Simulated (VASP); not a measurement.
# Mn (Fm-3m) in VASP: a series of runs

Mn is run at these levels: BLYP; tasks: single point.

Everything below comes from runs of VASP 6.6.1. Logs are shortened: lines on timing, memory, paths and dates and some standing lists are left out, and cuts for length are marked.

**1. The cell of the first run**

It takes space group Fm-3m (No. 225, cubic). The conventional cell has a = 3.398 Å, b = 3.398 Å, c = 3.398 Å, α = 90.00°, β = 90.00°, γ = 90.00°. Mn (site symmetry m-3m) has 12 Mn at 2.40 Å within 3.2 Å.

**2. Single point, BLYP (volume scaled by 0.88)**

INCAR

```
SYSTEM = Mn
PREC = Accurate
ENCUT = 520
EDIFF = 1E-6
ISMEAR = -1
SIGMA = 0.1
LREAL = .FALSE.
LASPH = .TRUE.
NELM = 60
ALGO = Normal
ISIF = 2
LWAVE = .FALSE.
LCHARG = .TRUE.
GGA = B5
ALDAX = 1.0
AGGAX = 1.0
AGGAC = 1.0
ALDAC = 0.0
LELF = .TRUE.
LVHAR = .TRUE.
NBANDS = 12
```

KPOINTS

```
Automatic mesh
0
G
  25 25 25
  0 0 0
```

POSCAR

```
Mn
1.0
    0.0000000000      1.6991852782      1.6991852782
    1.6991852782      0.0000000000      1.6991852782
    1.6991852782      1.6991852782      0.0000000000
Mn
1
Direct
    0.0000000000      0.0000000000      0.0000000000
```

Potentials or basis: VASP PAW PBE potentials, release 64 (Mn_pv).

Started as:

```
$ cat potpaw_PBE.64/Mn_pv/POTCAR > POTCAR
$ mpirun -np 1 vasp_std > vasp.out
```

OUTCAR:

```text
SYSTEM = Mn
   PREC = Accurate
   ENCUT = 520
   EDIFF = 1E-6
   ISMEAR = -1
   LREAL = .FALSE.
   LASPH = .TRUE.
   NELM = 60
   ISIF = 2
   GGA = B5

 ion  position               nearest neighbor table
   1  0.000  0.000  0.000-

  LATTYP: Found a face centered cubic cell.
 ALAT       =     3.3983705564

  Lattice vectors:

 A1 = (   0.0000000000,   1.6991852782,   1.6991852782)
 A2 = (   1.6991852782,   0.0000000000,   1.6991852782)
 A3 = (   1.6991852782,   1.6991852782,   0.0000000000)

Analysis of symmetry for initial positions (statically):
=====================================================================
 Subroutine PRICEL returns:
 Original cell was already a primitive cell.

 Routine SETGRP: Setting up the symmetry group for a
 face centered cubic supercell.

 Subroutine GETGRP returns: Found 48 space group operations
 (whereof 48 operations were pure point group operations)
 out of a pool of 48 trial point group operations.

The static configuration has the point symmetry O_h .

Analysis of symmetry for dynamics (positions and initial velocities):
=====================================================================
 Subroutine PRICEL returns:
 Original cell was already a primitive cell.

 Routine SETGRP: Setting up the symmetry group for a
 face centered cubic supercell.

 Subroutine GETGRP returns: Found 48 space group operations
 (whereof 48 operations were pure point group operations)
 out of a pool of 48 trial point group operations.

The dynamic configuration has the point symmetry O_h .

 Subroutine INISYM returns: Found 48 space group operations
 (whereof 48 operations are pure point group operations),
 and found     1 'primitive' translations

----------------------------------------------------------------------------------------

                                     Primitive cell

  volume of cell :       9.8119

  direct lattice vectors                    reciprocal lattice vectors
     0.000000000  1.699185278  1.699185278    -0.294258670  0.294258670  0.294258670
     1.699185278  0.000000000  1.699185278     0.294258670 -0.294258670  0.294258670
     1.699185278  1.699185278  0.000000000     0.294258670  0.294258670 -0.294258670

  length of vectors
     2.403010865  2.403010865  2.403010865     0.509670967  0.509670967  0.509670967

  position of ions in fractional coordinates (direct lattice)
     0.000000000  0.000000000  0.000000000

  ion indices of the primitive-cell ions
   primitive index   ion index
                 1           1

----------------------------------------------------------------------------------------

 KPOINTS: Automatic mesh

Automatic generation of k-mesh.
 Grid dimensions read from file:
 generate k-points for:   25   25   25

 Generating k-lattice:

  Cartesian coordinates                     Fractional coordinates (reciprocal lattice)
    -0.011770347  0.011770347  0.011770347     0.040000000  0.000000000  0.000000000
     0.011770347 -0.011770347  0.011770347     0.000000000  0.040000000  0.000000000
     0.011770347  0.011770347 -0.011770347     0.000000000  0.000000000  0.040000000

  Length of vectors
     0.020386839  0.020386839  0.020386839

  Shift w.r.t. Gamma in fractional coordinates (k-lattice)
     0.000000000  0.000000000  0.000000000

 Subroutine IBZKPT returns following result:
 ===========================================

 Found    455 irreducible k-points:

 Following reciprocal coordinates:
            Coordinates               Weight
  0.000000  0.000000  0.000000      1.000000
  0.040000  0.000000  0.000000      8.000000
  0.080000  0.000000  0.000000      8.000000
  0.120000  0.000000  0.000000      8.000000
  0.160000  0.000000  0.000000      8.000000
  0.200000  0.000000  0.000000      8.000000
[... 16 lines left out ...]
  0.400000  0.040000  0.000000     24.000000
  0.440000  0.040000  0.000000     24.000000
 [... further k-points ...]
   k-points           NKPTS =    455   k-points in BZ     NKDIM =    455   number of bands    NBANDS=     12
   number of dos      NEDOS =    301   number of ions     NIONS =      1
   total plane-waves  NPLWV =   5832
   dimension x,y,z NGX =    18 NGY =   18 NGZ =   18
   dimension x,y,z NGXF=    36 NGYF=   36 NGZF=   36
   ions per type =               1
   NGX,Y,Z   is equivalent  to a cutoff of  12.45, 12.45, 12.45 a.u.
   NGXF,Y,Z  is equivalent  to a cutoff of  24.91, 24.91, 24.91 a.u.
 SYSTEM =  Mn
   PREC   = accura    normal or accurate (medium, high low for compatibility)
   ISTART =      0    job   : 0-new  1-cont  2-samecut
   ICHARG =      2    charge: 1-file 2-atom 10-const
   ISPIN  =      1    spin polarized calculation?
   LNONCOLLINEAR =      F non collinear calculations
   LSORBIT =      F    spin-orbit coupling
   LASPH  =      T    aspherical Exc in radial PAW
   ENCUT  =  520.0 eV  38.22 Ry    6.18 a.u.   4.47  4.47  4.47*2*pi/ulx,y,z
   NELM   =     60;   NELMIN=  2; NELMDL= -5     # of ELM steps
   EDIFF  = 0.1E-05   stopping-criterion for ELM
   LREAL  =      F    real-space projection
   EDIFFG = 0.1E-04   stopping-criterion for IOM
   NSW    =      0    number of steps for IOM
   IBRION =     -1    ionic relax: 0-MD 1-quasi-New 2-CG
   NFREE  =      0    steps in history (QN), initial steepest desc. (CG)
   ISIF   =      2    stress and relaxation
   ISYM   =      2    0-nonsym 1-usesym 2-fastsym
   POTIM  = 0.5000    time-step for ionic-motion
   TEBEG  =    0.0;   TEEND  =   0.0 temperature during run
   PSTRESS=    0.0 pullay stress
   NELECT =      13.0000    total number of electrons
   NUPDOWN=      -1.0000    fix difference up-down
   EMIN   =  10.00;   EMAX   =-10.00  energy-range for DOS
   EFERMI =   0.00;   METHOD = LEGACY
   ISMEAR =    -1;   SIGMA  =   0.10  broadening in eV -4-tet -1-fermi 0-gaus
   EFERMI_NEDOS =   21; number of points for ismear=-14 and -15
   IALGO  =     38    algorithm
   IMIX   =      4    mixing-type and parameters
     AMIX     =   0.40;   BMIX     =  1.00
     AMIX_MAG =   1.60;   BMIX_MAG =  1.00
  volume/ion in A,a.u.               =       9.81        66.21
  Fermi-wavevector in a.u.,A,eV,Ry     =   1.798064  3.397849 43.988114  3.233035
  Thomas-Fermi vector in A             =   2.859279
   LORBIT       =      0    0 simple, 1 ext, 2 COOP (PROOUT), +10 PAW based schemes
   GGA     = B5    functional components
   LHFCALC =     F    Hartree Fock is set to
   AEXX    =    0.0000 exact exchange contribution
   IVDW    =     0    specifies the selected vdW correction
   LEPSILON=     F    determine dielectric tensor
   LRPA    =     F    only Hartree local field effects (RPA)
 non-spin polarized calculation
  energy-cutoff  :      520.00
  volume of cell :        9.81
 maximum number of plane-waves:       278
 NGX is ok and might be reduce to    18
   NGX =  9   NGY =  9   NGZ =  9

 number of electron      12.9999996 magnetization

 Free energy of the ion-electron system (eV)
  ---------------------------------------------------
  ext. energy  EPLUGINS =         0.00000000
  ---------------------------------------------------
  free energy    TOTEN  =        -7.61394376 eV

  energy without entropy =       -7.56897721  energy(sigma->0) =       -7.59146048

 E-fermi :  12.3482     XC(G=0): -13.9844

 val. band max:       12.3433382281   @ k =  -0.4800   0.4000   0.0800
 cond. band min:      12.3493541570   @ k =   0.4400   0.2400   0.0400
 fundamental gap:      0.0060159289
 Fermi energy:        12.3482007736

 k-point     1 :       0.0000    0.0000    0.0000
  band No.  band energies     occupation
      1     -35.0656      2.00000
      2     -35.0656      2.00000
      3     -35.0656      2.00000
      4       3.8751      2.00000
      5      11.0037      2.00000
      6      11.0037      2.00000
      7      11.0037      2.00000
      8      12.9487      0.00492
      9      12.9487      0.00492
     10      34.5939      0.00000
     11      40.9919      0.00000
     12      40.9919      0.00000

 k-point     2 :       0.0400    0.0000    0.0000
  band No.  band energies     occupation
      1     -35.0825      2.00000
      2     -35.0677      2.00000
      3     -35.0677      2.00000
      4       3.9490      2.00000
      5      10.9708      2.00000
      6      11.0283      2.00000
      7      11.0284      2.00000
      8      12.9350      0.00564
      9      12.9350      0.00564
     10      34.6210      0.00000
     11      40.2662      0.00000
     12      41.0196      0.00000

 k-point     3 :       0.0800    0.0000    0.0000
  band No.  band energies     occupation
      1     -35.1318      2.00000
      2     -35.0739      2.00000
      3     -35.0739      2.00000
      4       4.1676      2.00000
      5      10.8777      2.00000
      6      11.0975      1.99999
      7      11.0975      1.99999
      8      12.8996      0.00803
      9      12.8996      0.00803
     10      34.6560      0.00000
     11      38.7836      0.00000
     12      41.0975      0.00000
[... 286 lines left out ...]
 k-point    23 :       0.4000    0.0400    0.0000
  band No.  band energies     occupation
      1     -35.9711      2.00000
      2     -35.1925      2.00000
      3     -35.1852      2.00000
      4       7.3886      2.00000
      5      10.9554      2.00000
      6      11.0710      1.99999
      7      11.7410      1.99540
      8      14.0148      0.00000
      9      14.0444      0.00000
     10      24.7662      0.00000
     11      33.9532      0.00000
     12      39.6666      0.00000

 k-point    24 :       0.4400    0.0400    0.0000
  band No.  band energies     occupation
      1     -36.0393      2.00000
      2     -35.1992      2.00000
      3     -35.1971      2.00000
      4       7.4315      2.00000
      5      10.8788      2.00000
      6      10.9924      2.00000
      7      12.3537      0.97241
      8      14.1989      0.00000
      9      14.3376      0.00000
     10      23.5634      0.00000
     11      33.6572      0.00000
     12      39.6157      0.00000

 [... further k-points ...]
[... 5 lines left out ...]
  --------------------------------------------------------------------------------------
  -------------------------------------------------------------------------------------
  Total        2.6234496      2.6234496      2.6234496     -0.0000000      0.0000000      0.0000000
  in kB      428.3818877    428.3818877    428.3818877     -0.0000000      0.0000000      0.0000000
  external PRESSURE =     428.3818877 kB  Pullay stress =       0.0000000 kB

 VOLUME and BASIS-vectors are now :
 -----------------------------------------------------------------------------
  energy-cutoff  :      520.00
  volume of cell :        9.81
      direct lattice vectors                 reciprocal lattice vectors
     0.000000000  1.699185278  1.699185278    -0.294258670  0.294258670  0.294258670
     1.699185278  0.000000000  1.699185278     0.294258670 -0.294258670  0.294258670
     1.699185278  1.699185278  0.000000000     0.294258670  0.294258670 -0.294258670

 POSITION                                       TOTAL-FORCE (eV/Angst)
 -----------------------------------------------------------------------------------
      0.00000      0.00000      0.00000        -0.000000      0.000000     -0.000000
 -----------------------------------------------------------------------------------
    total drift:                                0.000000     -0.000000      0.000000

  FREE ENERGIE OF THE ION-ELECTRON SYSTEM (eV)
  ---------------------------------------------------
  free  energy   TOTEN  =        -7.6139437559 eV

  energy  without entropy=       -7.5689772105  energy(sigma->0) =       -7.59146048
```

Wall time 40 s (1 thread of AMD EPYC 7R13 (Zen 3), shared host); peak memory 0.13 GiB.

What came out:

| Property | Result |
| --- | --- |
| Free energy | -7.6139 eV |
| Pressure | 42.8 GPa |

Levels at points of the mesh, in eV from the Fermi level:
| k point | band 5 | band 6 | band 7 | band 8 | band 9 | band 10 |
| --- | --- | --- | --- | --- | --- | --- |
| (0.00, 0.00, 0.00) | -1.34 | -1.34 | -1.34 | 0.60 | 0.60 | 22.25 |

Caveat: the PAW data sets were made with another functional, which shifts forces and pressure a little; the run has no spin polarisation.

**3. Single point, BLYP (volume scaled by 1.04)**

INCAR

```
PREC = Accurate
ENCUT = 520
EDIFF = 1E-6
ISMEAR = -1
SIGMA = 0.1
LREAL = F
LASPH = T
NELM = 60
ALGO = Normal
ISIF = 2
LWAVE = F
LCHARG = F
GGA = B5
ALDAX = 1.0
AGGAX = 1.0
AGGAC = 1.0
ALDAC = 0.0
NBANDS = 12
```

KPOINTS

```
regular mesh
0
Gamma
  25 25 25
```

POSCAR

```
Mn
1.0
    0.0000000000      1.7964878834      1.7964878834
    1.7964878834      0.0000000000      1.7964878834
    1.7964878834      1.7964878834      0.0000000000
Mn
1
Direct
    0.0000000000      0.0000000000      0.0000000000
```

Potentials or basis: VASP PAW PBE potentials, release 64 (Mn_pv).

Started as:

```
$ cat potpaw_PBE.64/Mn_pv/POTCAR > POTCAR
$ mpirun -np 1 vasp_std > vasp.out
```

OUTCAR:

```text
PREC = Accurate
   ENCUT = 520
   EDIFF = 1E-6
   ISMEAR = -1
   LREAL = F
   LASPH = T
   NELM = 60
   ISIF = 2
   GGA = B5

 ion  position               nearest neighbor table
   1  0.000  0.000  0.000-

  LATTYP: Found a face centered cubic cell.
 ALAT       =     3.5929757668

  Lattice vectors:

 A1 = (   0.0000000000,   1.7964878834,   1.7964878834)
 A2 = (   1.7964878834,   0.0000000000,   1.7964878834)
 A3 = (   1.7964878834,   1.7964878834,   0.0000000000)

Analysis of symmetry for initial positions (statically):
[... 527 lines left out ...]
      4       5.7910      2.00000
      5       8.7872      1.99998
      6       8.8746      1.99994
      7       9.8197      1.47371
      8      11.3783      0.00000
      9      11.4928      0.00000
     10      19.2094      0.00000
     11      30.0812      0.00000
     12      34.1277      0.00000

 [... further k-points ...]
[... 5 lines left out ...]
  --------------------------------------------------------------------------------------
  -------------------------------------------------------------------------------------
  Total       -0.6388711     -0.6388711     -0.6388711      0.0000000      0.0000000      0.0000000
  in kB      -88.2715908    -88.2715908    -88.2715908      0.0000000      0.0000000      0.0000000
  external PRESSURE =     -88.2715908 kB  Pullay stress =       0.0000000 kB

 VOLUME and BASIS-vectors are now :
 -----------------------------------------------------------------------------
  energy-cutoff  :      520.00
  volume of cell :       11.60
      direct lattice vectors                 reciprocal lattice vectors
     0.000000000  1.796487883  1.796487883    -0.278320831  0.278320831  0.278320831
     1.796487883  0.000000000  1.796487883     0.278320831 -0.278320831  0.278320831
     1.796487883  1.796487883  0.000000000     0.278320831  0.278320831 -0.278320831

 POSITION                                       TOTAL-FORCE (eV/Angst)
 -----------------------------------------------------------------------------------
      0.00000      0.00000      0.00000         0.000000     -0.000000      0.000000
 -----------------------------------------------------------------------------------
    total drift:                               -0.000000     -0.000000     -0.000000

  FREE ENERGIE OF THE ION-ELECTRON SYSTEM (eV)
  ---------------------------------------------------
  free  energy   TOTEN  =        -7.7616827016 eV

  energy  without entropy=       -7.7056755583  energy(sigma->0) =       -7.73367913
```

OSZICAR:

```text
N       E                     dE             d eps       ncg     rms          rms(c)
DAV:   1     0.829785591596E+02    0.82979E+02   -0.77925E+03 11016   0.137E+03
DAV:   2    -0.774857083196E+01   -0.90727E+02   -0.87256E+02 11180   0.318E+02
DAV:   3    -0.927440407625E+01   -0.15258E+01   -0.15198E+01 11884   0.484E+01
DAV:   4    -0.928453487857E+01   -0.10131E-01   -0.10130E-01 11844   0.383E+00
DAV:   5    -0.928467862385E+01   -0.14375E-03   -0.14374E-03 11820   0.456E-01    0.115E+01
DAV:   6    -0.785575009039E+01    0.14289E+01   -0.47468E+00 11204   0.424E+01    0.233E+00
DAV:   7    -0.777176498989E+01    0.83985E-01   -0.26716E-01 11508   0.971E+00    0.796E-01
DAV:   8    -0.776251243840E+01    0.92526E-02   -0.38670E-03 12088   0.969E-01    0.292E-01
DAV:   9    -0.776170031488E+01    0.81212E-03   -0.11189E-03 11152   0.545E-01    0.278E-02
DAV:  10    -0.776168406059E+01    0.16254E-04   -0.13702E-05 11896   0.507E-02    0.487E-03
DAV:  11    -0.776168198056E+01    0.20800E-05   -0.55194E-07  7720   0.911E-03    0.197E-03
DAV:  12    -0.776168270157E+01   -0.72101E-06   -0.43755E-08  5712   0.300E-03
   1 F= -.77616827E+01 E0= -.77336791E+01  d E =-.560071E-01
```

stdout:

```text
POSCAR found type information on POSCAR Mn
 POSCAR found :  1 types and       1 ions
 scaLAPACK will be used
 -----------------------------------------------------------------------------
|                                                                             |
|                                                                             |
|     You enforced a specific xc type in the INCAR file but a different       |
|     I HOPE YOU KNOW WHAT YOU ARE DOING!                                     |
|                                                                             |
 -----------------------------------------------------------------------------

 LDA part: xc-table for (Slater(with rela. corr.)+VWN5), standard interpolation
 POSCAR, INCAR and KPOINTS ok, starting setup
 FFT: planning ... GRIDC
 FFT: planning ... GRID_SOFT
 FFT: planning ... GRID
 WAVECAR not read
 entering main loop
```

Run time: 46 s. Hardware: 1 thread of AMD EPYC 7R13 (Zen 3), shared host; peak memory 0.14 GiB.

What came out:

```
Free energy : -7.7617 eV
Pressure    : -8.8 GPa
```

Caveat: the PAW data sets were made with another functional, which shifts forces and pressure a little; the run has no spin polarisation. Spin polarisation is off, so any magnetic state and its effect on volume and gap are missing.

**4. Single point, BLYP (volume scaled by 1.12)**

INCAR

```
SYSTEM = Mn
PREC = Accurate ; ENCUT = 520
EDIFF = 1E-6 ; ISMEAR = -1
SIGMA = 0.1 ; LREAL = .False.
LASPH = .True. ; NELM = 60
ALGO = Normal ; ISIF = 2
LWAVE = .False. ; LCHARG = .True.
GGA = B5 ; ALDAX = 1.0
AGGAX = 1.0 ; AGGAC = 1.0
ALDAC = 0.0 ; LELF = .True.
LVHAR = .True. ; NBANDS = 12
```

KPOINTS

```
Automatic mesh
0
Gamma
  25 25 25
  0 0 0
```

POSCAR

```
Mn
1.0
    0.0000000000      1.8414185770      1.8414185770
    1.8414185770      0.0000000000      1.8414185770
    1.8414185770      1.8414185770      0.0000000000
Mn
1
Direct
    0.0000000000      0.0000000000      0.0000000000
```

Started as:

```
$ cat potpaw_PBE.64/Mn_pv/POTCAR > POTCAR
$ mpirun -np 1 vasp_std > vasp.out
```

Wall time 48 s (1 thread of AMD EPYC 7R13 (Zen 3), shared host); peak memory 0.15 GiB.

It converged, with:

```
Free energy : -7.6742 eV
Pressure    : -21.7 GPa
```

Levels at points of the mesh, in eV from the Fermi level:
| k point | band 3 | band 4 | band 5 | band 6 | band 7 | band 8 | band 9 | band 10 | band 11 | band 12 |
| --- | --- | --- | --- | --- | --- | --- | --- | --- | --- | --- |
| (0.00, 0.00, 0.00) | -47.54 | -7.42 | -0.95 | -0.95 | -0.95 | 0.43 | 0.43 | 20.63 | 25.37 | 25.37 |

Caveat: the PAW data sets were made with another functional, which shifts forces and pressure a little; the run has no spin polarisation.

**5. Overview**

```csv
cell,gap on the mesh (eV),pressure (GPa)
"a = 2.403 Å, angles 60.0°, 1 atom",none,42.8
"a = 2.541 Å, angles 60.0°, 1 atom",none,-8.8
"a = 2.604 Å, angles 60.0°, 1 atom",none,-21.7
```

Alike in all rows: task single point; level BLYP; potentials or basis VASP PAW PBE potentials, release 64 (Mn_pv); no spin polarisation; k mesh 25 × 25 × 25; cutoff (eV) 520; smearing fermi-dirac 0.1 eV.

Caveats: the PAW data sets were made with another functional, which shifts forces and pressure a little; the run has no spin polarisation.

Total energies depend on the potentials used, so only differences within one code and one set of settings carry meaning.
